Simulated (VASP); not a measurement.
# Cr (Im-3m) in VASP: a series of runs

Cr is run at these levels: LDA; tasks: single point.

Program: VASP 6.6.1. These are calculated values, not measurements. Logs are shortened: lines on timing, memory, paths and dates and some standing lists are left out, and cuts for length are marked.

## (1) The cell of the first run

Symmetry: Im-3m, No. 229, cubic system. The conventional cell has a = 2.788 Å, b = 2.788 Å, c = 2.788 Å, α = 90.00°, β = 90.00°, γ = 90.00°. Cr (site symmetry m-3m) has 14 Cr at 2.41 to 2.79 Å within 3.2 Å.

## (2) Single point, LDA

Input file INCAR:

```
SYSTEM = Cr
  PREC = Accurate
  ENCUT = 520
  EDIFF = 1E-7
  ISMEAR = 1
  SIGMA = 0.01
  LREAL = .False.
  LASPH = .True.
  NELM = 60
  ALGO = Normal
  ISIF = 2
  LWAVE = .False.
  LCHARG = .False.
  GGA = CA
  NBANDS = 12
```

Input file KPOINTS:

```
regular mesh
0
Gamma
  16 16 16
  0 0 0
```

Input file POSCAR:

```
Cr
1.0
   -1.3942485114      1.3942485114      1.3942485114
    1.3942485114     -1.3942485114      1.3942485114
    1.3942485114      1.3942485114     -1.3942485114
Cr
1
Direct
    0.0000000000      0.0000000000      0.0000000000
```

Potentials or basis: VASP PAW LDA potentials, release 64 (Cr_pv).

Command:

```console
> cat potpaw_LDA.64/Cr_pv/POTCAR > POTCAR
> mpirun -np 1 vasp_std > vasp.out
```

OUTCAR:

```text
SYSTEM = Cr
   PREC = Accurate
   ENCUT = 520
   EDIFF = 1E-7
   ISMEAR = 1
   LREAL = .False.
   LASPH = .True.
   NELM = 60
   ISIF = 2
   GGA = CA

 ion  position               nearest neighbor table
   1  0.000  0.000  0.000-

  LATTYP: Found a body centered cubic cell.
 ALAT       =     2.7884970228

  Lattice vectors:

 A1 = (  -1.3942485114,   1.3942485114,   1.3942485114)
 A2 = (   1.3942485114,  -1.3942485114,   1.3942485114)
 A3 = (   1.3942485114,   1.3942485114,  -1.3942485114)

Analysis of symmetry for initial positions (statically):
=====================================================================
 Subroutine PRICEL returns:
 Original cell was already a primitive cell.

 Routine SETGRP: Setting up the symmetry group for a
 body centered cubic supercell.

 Subroutine GETGRP returns: Found 48 space group operations
 (whereof 48 operations were pure point group operations)
 out of a pool of 48 trial point group operations.

The static configuration has the point symmetry O_h .

Analysis of symmetry for dynamics (positions and initial velocities):
=====================================================================
 Subroutine PRICEL returns:
 Original cell was already a primitive cell.

 Routine SETGRP: Setting up the symmetry group for a
 body centered cubic supercell.

 Subroutine GETGRP returns: Found 48 space group operations
 (whereof 48 operations were pure point group operations)
 out of a pool of 48 trial point group operations.

The dynamic configuration has the point symmetry O_h .

 Subroutine INISYM returns: Found 48 space group operations
 (whereof 48 operations are pure point group operations),
 and found     1 'primitive' translations

----------------------------------------------------------------------------------------

                                     Primitive cell

  volume of cell :      10.8413

  direct lattice vectors                    reciprocal lattice vectors
    -1.394248511  1.394248511  1.394248511     0.000000000  0.358616126  0.358616126
     1.394248511 -1.394248511  1.394248511     0.358616126  0.000000000  0.358616126
     1.394248511  1.394248511 -1.394248511     0.358616126  0.358616126  0.000000000

  length of vectors
     2.414909260  2.414909260  2.414909260     0.507159789  0.507159789  0.507159789

  position of ions in fractional coordinates (direct lattice)
     0.000000000  0.000000000  0.000000000

  ion indices of the primitive-cell ions
   primitive index   ion index
                 1           1

----------------------------------------------------------------------------------------

 KPOINTS: regular mesh

Automatic generation of k-mesh.
 Grid dimensions read from file:
 generate k-points for:   16   16   16

 Generating k-lattice:

  Cartesian coordinates                     Fractional coordinates (reciprocal lattice)
     0.000000000  0.022413508  0.022413508     0.062500000  0.000000000  0.000000000
     0.022413508  0.000000000  0.022413508     0.000000000  0.062500000  0.000000000
     0.022413508  0.022413508  0.000000000     0.000000000  0.000000000  0.062500000

  Length of vectors
     0.031697487  0.031697487  0.031697487

  Shift w.r.t. Gamma in fractional coordinates (k-lattice)
     0.000000000  0.000000000  0.000000000

 Subroutine IBZKPT returns following result:
 ===========================================

 Found    145 irreducible k-points:

 Following reciprocal coordinates:
            Coordinates               Weight
  0.000000  0.000000  0.000000      1.000000
  0.062500  0.000000  0.000000     12.000000
  0.125000  0.000000  0.000000     12.000000
  0.187500  0.000000  0.000000     12.000000
  0.250000  0.000000  0.000000     12.000000
  0.312500  0.000000  0.000000     12.000000
[... 16 lines left out ...]
  0.187500  0.187500  0.000000     24.000000
  0.250000  0.187500  0.000000     48.000000
 [... further k-points ...]
   k-points           NKPTS =    145   k-points in BZ     NKDIM =    145   number of bands    NBANDS=     12
   number of dos      NEDOS =    301   number of ions     NIONS =      1
   total plane-waves  NPLWV =   5832
   dimension x,y,z NGX =    18 NGY =   18 NGZ =   18
   dimension x,y,z NGXF=    36 NGYF=   36 NGZF=   36
   ions per type =               1
   NGX,Y,Z   is equivalent  to a cutoff of  12.39, 12.39, 12.39 a.u.
   NGXF,Y,Z  is equivalent  to a cutoff of  24.78, 24.78, 24.78 a.u.
 SYSTEM =  Cr
   PREC   = accura    normal or accurate (medium, high low for compatibility)
   ISTART =      0    job   : 0-new  1-cont  2-samecut
   ICHARG =      2    charge: 1-file 2-atom 10-const
   ISPIN  =      1    spin polarized calculation?
   LNONCOLLINEAR =      F non collinear calculations
   LSORBIT =      F    spin-orbit coupling
   LASPH  =      T    aspherical Exc in radial PAW
   ENCUT  =  520.0 eV  38.22 Ry    6.18 a.u.   4.49  4.49  4.49*2*pi/ulx,y,z
   NELM   =     60;   NELMIN=  2; NELMDL= -5     # of ELM steps
   EDIFF  = 0.1E-06   stopping-criterion for ELM
   LREAL  =      F    real-space projection
   EDIFFG = 0.1E-05   stopping-criterion for IOM
   NSW    =      0    number of steps for IOM
   IBRION =     -1    ionic relax: 0-MD 1-quasi-New 2-CG
   NFREE  =      0    steps in history (QN), initial steepest desc. (CG)
   ISIF   =      2    stress and relaxation
   ISYM   =      2    0-nonsym 1-usesym 2-fastsym
   POTIM  = 0.5000    time-step for ionic-motion
   TEBEG  =    0.0;   TEEND  =   0.0 temperature during run
   PSTRESS=    0.0 pullay stress
   NELECT =      12.0000    total number of electrons
   NUPDOWN=      -1.0000    fix difference up-down
   EMIN   =  10.00;   EMAX   =-10.00  energy-range for DOS
   EFERMI =   0.00;   METHOD = LEGACY
   ISMEAR =     1;   SIGMA  =   0.01  broadening in eV -4-tet -1-fermi 0-gaus
   EFERMI_NEDOS =   21; number of points for ismear=-14 and -15
   IALGO  =     38    algorithm
   IMIX   =      4    mixing-type and parameters
     AMIX     =   0.40;   BMIX     =  1.00
     AMIX_MAG =   1.60;   BMIX_MAG =  1.00
  volume/ion in A,a.u.               =      10.84        73.16
  Fermi-wavevector in a.u.,A,eV,Ry     =   1.693460  3.200176 39.018901  2.867808
  Thomas-Fermi vector in A             =   2.774862
   LORBIT       =      0    0 simple, 1 ext, 2 COOP (PROOUT), +10 PAW based schemes
   GGA     = CA    functional components
   LHFCALC =     F    Hartree Fock is set to
   AEXX    =    0.0000 exact exchange contribution
   IVDW    =     0    specifies the selected vdW correction
   LEPSILON=     F    determine dielectric tensor
   LRPA    =     F    only Hartree local field effects (RPA)
 non-spin polarized calculation
 Methfessel and Paxton  Order N= 1 SIGMA  =   0.01
  energy-cutoff  :      520.00
  volume of cell :       10.84
 maximum number of plane-waves:       321
 NGX is ok and might be reduce to    18
   NGX =  9   NGY =  9   NGZ =  9

 number of electron      12.0000011 magnetization

 Free energy of the ion-electron system (eV)
  ---------------------------------------------------
  ext. energy  EPLUGINS =         0.00000000
  ---------------------------------------------------
  free energy    TOTEN  =       -10.62954371 eV

  energy without entropy =      -10.62956850  energy(sigma->0) =      -10.62955198

 E-fermi :  11.6633     XC(G=0): -14.3784

 val. band max:       11.6557305901   @ k =   0.3750   0.0625   0.0000
 cond. band min:      11.6816978996   @ k =  -0.1875   0.1875   0.1250
 fundamental gap:      0.0259673095
 Fermi energy:        11.6633399459

 k-point     1 :       0.0000    0.0000    0.0000
  band No.  band energies     occupation
      1     -30.5223      2.00000
      2     -30.5223      2.00000
      3     -30.5223      2.00000
      4       3.7269      2.00000
      5      10.7177      2.00000
      6      10.7177      2.00000
      7      10.7177      2.00000
      8      12.8960      0.00000
      9      12.8960      0.00000
     10      17.1031      0.00000
     11      34.5539      0.00000
     12      34.5539      0.00000

 k-point     2 :       0.0625    0.0000    0.0000
  band No.  band energies     occupation
      1     -30.5685      2.00000
      2     -30.5362      2.00000
      3     -30.5227      2.00000
      4       3.9091      2.00000
      5      10.6443      2.00000
      6      10.7057      2.00000
      7      10.8455      2.00000
      8      12.8131      0.00000
      9      12.9010      0.00000
     10      17.1030      0.00000
     11      34.2098      0.00000
     12      34.5218      0.00000

 k-point     3 :       0.1250    0.0000    0.0000
  band No.  band energies     occupation
      1     -30.6989      2.00000
      2     -30.5756      2.00000
      3     -30.5237      2.00000
      4       4.4333      2.00000
      5      10.4401      2.00000
      6      10.6444      2.00000
      7      11.2185      2.00000
      8      12.6357      0.00000
      9      12.9192      0.00000
     10      17.1030      0.00000
     11      33.1905      0.00000
     12      34.2624      0.00000
[... 286 lines left out ...]
 k-point    23 :       0.1875    0.1875    0.0000
  band No.  band energies     occupation
      1     -31.3059      2.00000
      2     -30.7912      2.00000
      3     -30.6043      2.00000
      4       7.3083      2.00000
      5       9.5295      2.00000
      6       9.8671      2.00000
      7      12.3981      0.00000
      8      13.2960      0.00000
      9      14.1281      0.00000
     10      17.1028      0.00000
     11      28.2815      0.00000
     12      29.1240      0.00000

 k-point    24 :       0.2500    0.1875    0.0000
  band No.  band energies     occupation
      1     -31.4214      2.00000
      2     -30.8857      2.00000
      3     -30.6192      2.00000
      4       7.8029      2.00000
      5       9.2934      2.00000
      6      10.0113      2.00000
      7      12.5476      0.00000
      8      13.3986      0.00000
      9      15.2693      0.00000
     10      17.1027      0.00000
     11      26.2867      0.00000
     12      27.9187      0.00000

 [... further k-points ...]

------------------------ aborting loop because EDIFF is reached ----------------------------------------

  FORCE on cell =-STRESS in cart. coord.  units (eV):
  Direction    XX          YY          ZZ          XY          YZ          ZX
  --------------------------------------------------------------------------------------
  -------------------------------------------------------------------------------------
  Total        0.0062645      0.0062645      0.0062645     -0.0000000     -0.0000000      0.0000000
  in kB        0.9258031      0.9258031      0.9258031     -0.0000000     -0.0000000      0.0000000
  external PRESSURE =       0.9258031 kB  Pullay stress =       0.0000000 kB

 VOLUME and BASIS-vectors are now :
 -----------------------------------------------------------------------------
  energy-cutoff  :      520.00
  volume of cell :       10.84
      direct lattice vectors                 reciprocal lattice vectors
    -1.394248511  1.394248511  1.394248511     0.000000000  0.358616126  0.358616126
     1.394248511 -1.394248511  1.394248511     0.358616126  0.000000000  0.358616126
     1.394248511  1.394248511 -1.394248511     0.358616126  0.358616126  0.000000000

 POSITION                                       TOTAL-FORCE (eV/Angst)
 -----------------------------------------------------------------------------------
      0.00000      0.00000      0.00000        -0.000000     -0.000000      0.000000
 -----------------------------------------------------------------------------------
    total drift:                                0.000000      0.000000      0.000000

  FREE ENERGIE OF THE ION-ELECTRON SYSTEM (eV)
  ---------------------------------------------------
  free  energy   TOTEN  =       -10.6295437146 eV

  energy  without entropy=      -10.6295684987  energy(sigma->0) =      -10.62955198
```

It took 8.3 s on 1 thread of Intel Xeon Platinum 8488C (Sapphire Rapids), shared host; peak memory 0.12 GiB.

Results:

| Property | Result |
| --- | --- |
| Free energy | -10.6295 eV |
| Pressure | 0.1 GPa |
| Band gap on the k mesh | zero (band 6 reaches 14.42 eV, above the bottom of band 7 at 10.72 eV) |

Levels at points of the mesh, in eV from the Fermi level:
| k point | band 4 | band 5 | band 6 | band 7 | band 8 | band 9 |
| --- | --- | --- | --- | --- | --- | --- |
| (0.00, 0.00, 0.00) | -7.94 | -0.95 | -0.95 | -0.95 | 1.23 | 1.23 |
| (0.50, 0.00, 0.00) | -4.70 | -2.64 | 1.27 | 1.45 | 1.61 | 3.19 |
| (0.50, 0.50, 0.50) | -4.70 | -4.70 | 2.76 | 2.76 | 2.76 | 5.44 |

Caveat: the run has no spin polarisation.

## (3) Single point, LDA

Input file INCAR:

```
SYSTEM = Cr
  PREC = Accurate
  ENCUT = 520
  EDIFF = 1E-6
  ISMEAR = 1
  SIGMA = 0.03
  LREAL = .False.
  LASPH = .True.
  NELM = 100
  ALGO = Normal
  ISIF = 2
  LWAVE = .False.
  LCHARG = .False.
  GGA = CA
  NBANDS = 12
```

KPOINTS is that of step 2.

POSCAR is that of step 2.

Potentials or basis: VASP PAW LDA potentials, release 64 (Cr_pv).

Command:

```console
> cat potpaw_LDA.64/Cr_pv/POTCAR > POTCAR
> mpirun -np 1 vasp_std > vasp.out
```

OUTCAR:

```text
SYSTEM = Cr
   PREC = Accurate
   ENCUT = 520
   EDIFF = 1E-6
   ISMEAR = 1
   LREAL = .False.
   LASPH = .True.
   NELM = 100
   ISIF = 2
   GGA = CA

 ion  position               nearest neighbor table
   1  0.000  0.000  0.000-

  LATTYP: Found a body centered cubic cell.
 ALAT       =     2.7884970228

  Lattice vectors:

 A1 = (  -1.3942485114,   1.3942485114,   1.3942485114)
 A2 = (   1.3942485114,  -1.3942485114,   1.3942485114)
 A3 = (   1.3942485114,   1.3942485114,  -1.3942485114)

Analysis of symmetry for initial positions (statically):
=====================================================================
 Subroutine PRICEL returns:
 Original cell was already a primitive cell.

 Routine SETGRP: Setting up the symmetry group for a
 body centered cubic supercell.

 Subroutine GETGRP returns: Found 48 space group operations
 (whereof 48 operations were pure point group operations)
 out of a pool of 48 trial point group operations.

The static configuration has the point symmetry O_h .

Analysis of symmetry for dynamics (positions and initial velocities):
[... 167 lines left out ...]
      1     -30.5197      2.00000
      2     -30.5197      2.00000
      3     -30.5197      2.00000
      4       3.7269      2.00000
      5      10.7197      2.00000
      6      10.7197      2.00000
      7      10.7197      2.00000
      8      12.8979      0.00000
      9      12.8979      0.00000
     10      17.1069      0.00000
     11      34.5536      0.00000
     12      34.5536      0.00000
[... 331 lines left out ...]
 k-point    24 :       0.2500    0.1875    0.0000
  band No.  band energies     occupation
      1     -31.4189      2.00000
      2     -30.8831      2.00000
      3     -30.6166      2.00000
      4       7.8036      2.00000
      5       9.2949      2.00000
      6      10.0126      2.00000
      7      12.5496      0.00000
      8      13.4006      0.00000
      9      15.2712      0.00000
     10      17.1065      0.00000
     11      26.2876      0.00000
     12      27.9193      0.00000

 [... further k-points ...]

------------------------ aborting loop because EDIFF is reached ----------------------------------------

  FORCE on cell =-STRESS in cart. coord.  units (eV):
  Direction    XX          YY          ZZ          XY          YZ          ZX
  --------------------------------------------------------------------------------------
  -------------------------------------------------------------------------------------
  Total        0.0077679      0.0077679      0.0077679     -0.0000000      0.0000000      0.0000000
  in kB        1.1479724      1.1479724      1.1479724     -0.0000000      0.0000000      0.0000000
  external PRESSURE =       1.1479724 kB  Pullay stress =       0.0000000 kB

 VOLUME and BASIS-vectors are now :
 -----------------------------------------------------------------------------
  energy-cutoff  :      520.00
  volume of cell :       10.84
      direct lattice vectors                 reciprocal lattice vectors
    -1.394248511  1.394248511  1.394248511     0.000000000  0.358616126  0.358616126
     1.394248511 -1.394248511  1.394248511     0.358616126  0.000000000  0.358616126
     1.394248511  1.394248511 -1.394248511     0.358616126  0.358616126  0.000000000

 POSITION                                       TOTAL-FORCE (eV/Angst)
 -----------------------------------------------------------------------------------
      0.00000      0.00000      0.00000         0.000000      0.000000      0.000000
 -----------------------------------------------------------------------------------
    total drift:                                0.000000      0.000000      0.000000

  FREE ENERGIE OF THE ION-ELECTRON SYSTEM (eV)
  ---------------------------------------------------
  free  energy   TOTEN  =       -10.6295133900 eV

  energy  without entropy=      -10.6294393604  energy(sigma->0) =      -10.62948871
```

OSZICAR:

```text
N       E                     dE             d eps       ncg     rms          rms(c)
DAV:   1     0.772080655407E+02    0.77208E+02   -0.70811E+03  3532   0.122E+03
DAV:   2    -0.111393273931E+02   -0.88347E+02   -0.85126E+02  3556   0.297E+02
DAV:   3    -0.122919779931E+02   -0.11527E+01   -0.11500E+01  3800   0.406E+01
DAV:   4    -0.122977522294E+02   -0.57742E-02   -0.57741E-02  3744   0.285E+00
DAV:   5    -0.122978208997E+02   -0.68670E-04   -0.68669E-04  3720   0.287E-01    0.119E+01
DAV:   6    -0.106715230143E+02    0.16263E+01   -0.41118E+00  3612   0.349E+01    0.147E+00
DAV:   7    -0.106442980686E+02    0.27225E-01   -0.48265E-02  3544   0.305E+00    0.797E-01
DAV:   8    -0.106294944902E+02    0.14804E-01   -0.37887E-03  3772   0.996E-01    0.833E-02
DAV:   9    -0.106295086984E+02   -0.14208E-04   -0.33944E-04  3512   0.289E-01    0.141E-02
DAV:  10    -0.106295126562E+02   -0.39578E-05   -0.98271E-06  3876   0.561E-02    0.712E-03
DAV:  11    -0.106295133900E+02   -0.73379E-06   -0.44750E-07  2280   0.829E-03
   1 F= -.10629513E+02 E0= -.10629489E+02  d E =-.740295E-04
```

Wall time 8 s (1 thread of Intel Xeon Platinum 8488C (Sapphire Rapids), shared host); peak memory 0.12 GiB.

What came out:

| Quantity | Value |
| --- | --- |
| Free energy | -10.6295 eV |
| Pressure | 0.1 GPa |
| Band gap on the k mesh | zero (band 6 reaches 14.42 eV, above the bottom of band 7 at 10.72 eV) |

Levels at points of the mesh, in eV from the Fermi level:
```
           k point  band 3  band 4  band 5  band 6  band 7  band 8  band 9  band 10
(0.00, 0.00, 0.00)  -42.19   -7.95   -0.95   -0.95   -0.95    1.23    1.23     5.43
(0.50, 0.00, 0.00)  -42.20   -4.71   -2.65    1.26    1.44    1.61    3.18     5.43
(0.50, 0.50, 0.50)  -42.97   -4.71   -4.71    2.75    2.75    2.75    5.43    11.27
```

Caveat: the run has no spin polarisation.
